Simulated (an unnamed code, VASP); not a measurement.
## Mg3Cd2Te3 in VASP and in the unnamed code

INCAR

```
SYSTEM = Mg3Cd2Te3
PREC = Accurate ; ENCUT = 600
EDIFF = 1E-6 ; ISMEAR = 0
SIGMA = 0.2 ; LREAL = .False.
LASPH = .True. ; NELM = 60
ALGO = Normal ; ISIF = 3
LWAVE = .False. ; LCHARG = .False.
GGA = PE ; IBRION = 2
NSW = 36 ; EDIFFG = -0.08
```

Contents of KPOINTS:

```
Automatic mesh
0
Gamma
  3 3 3
  0 0 0
```

File POSCAR:

```
Mg3Cd2Te3
1.0
    3.1364226900      1.8108144800      6.9106218700
   -3.1364226900      1.8108144800      6.9106218700
    0.0000000000     -3.6216289600      6.9106218700
Mg Cd Te
3 2 3
Direct
    0.0000000000      0.0000000000      0.5000000000
    0.5000000000      0.0000000000      0.0000000000
    0.0000000000      0.5000000000      0.0000000000
    0.7487033000      0.7487033000      0.7487033000
    0.2512967000      0.2512967000      0.2512967000
    0.3705143800      0.3705143800      0.3705143800
    0.6294856200      0.6294856200      0.6294856200
    0.5000000000      0.5000000000      0.5000000000
```

Input for the unnamed code:

```yaml
crystal:
  lattice:
    - [3.13642269, 1.81081448, 6.91062187]
    - [-3.13642269, 1.81081448, 6.91062187]
    - [0.0, -3.62162896, 6.91062187]
  atoms:
    - { symbol: Mg, position: [0.0, 0.0, 0.5] }
    - { symbol: Mg, position: [0.5, 0.0, 0.0] }
    - { symbol: Mg, position: [0.0, 0.5, 0.0] }
    - { symbol: Cd, position: [0.7487033, 0.7487033, 0.7487033] }
    - { symbol: Cd, position: [0.2512967, 0.2512967, 0.2512967] }
    - { symbol: Te, position: [0.37051438, 0.37051438, 0.37051438] }
    - { symbol: Te, position: [0.62948562, 0.62948562, 0.62948562] }
    - { symbol: Te, position: [0.5, 0.5, 0.5] }
basis:
  ecutwfc: 420
kpoints:
  mp_grid: { grid: [3, 3, 3] }
hamiltonian:
  xc: pbe
scf:
  occupations: { method: gaussian, width: 0.2 }
  lower_state_search: "off"
output:
  forces: true
  stress: true
  eigenvalues: true
relax:
  adjacent_minimum: "off"
  f_tol: 0.08
  max_steps: 16
  cell: { stress_tol: 0.8 }
```

Alike in both runs: task relaxation of cell and atoms; functional PBE; k mesh 3 × 3 × 3; occupations gaussian, width 0.2 eV; no spin polarisation.

|  | VASP | unnamed code |
| --- | --- | --- |
| version | VASP 6.6.1 | unnamed code |
| potentials or method | VASP PAW PBE potentials, release 64 (Mg, Cd, Te) | scalar-relativistic, plane waves, PAW |
| plane-wave cutoff (eV) | 600 | 420 |
| valence electrons in the cell | 48 | 118 |

```tsv
	VASP	unnamed code	unnamed code less VASP
gap on the k mesh at the Fermi level, each at its own relaxed structure (eV)	none	none	-
relaxed volume (Å³/atom)	32.87	33.49	+0.624
relaxed length of the cell vector where the two differ most in proportion (Å)	9.312	9.373	+0.0612
```

A gap of «none» marks a metal or a gap that the smearing closes. VASP's potentials hold 48 valence electrons a cell and the unnamed code's 118, so a difference there can come from the potentials and not from the codes.

The k mesh is coarse, so the values compare programs but aren't converged. Spin-orbit coupling is off throughout.

Cost of the runs:

- unnamed code: 86 s of wall time on 1 thread of an Intel Xeon Platinum 8375C (Ice Lake), started by `dft run input.yaml --threads 1 --pin off --max-ram 2560MiB --backend cpu --events-out ev --progress --plain --runs-dir out`.

Each run was timed once on a host shared with other jobs, which can slow it. The unnamed code's time covers its whole relaxation, of 10 steps. The unnamed code was a development build. These times show the scale of the cost.
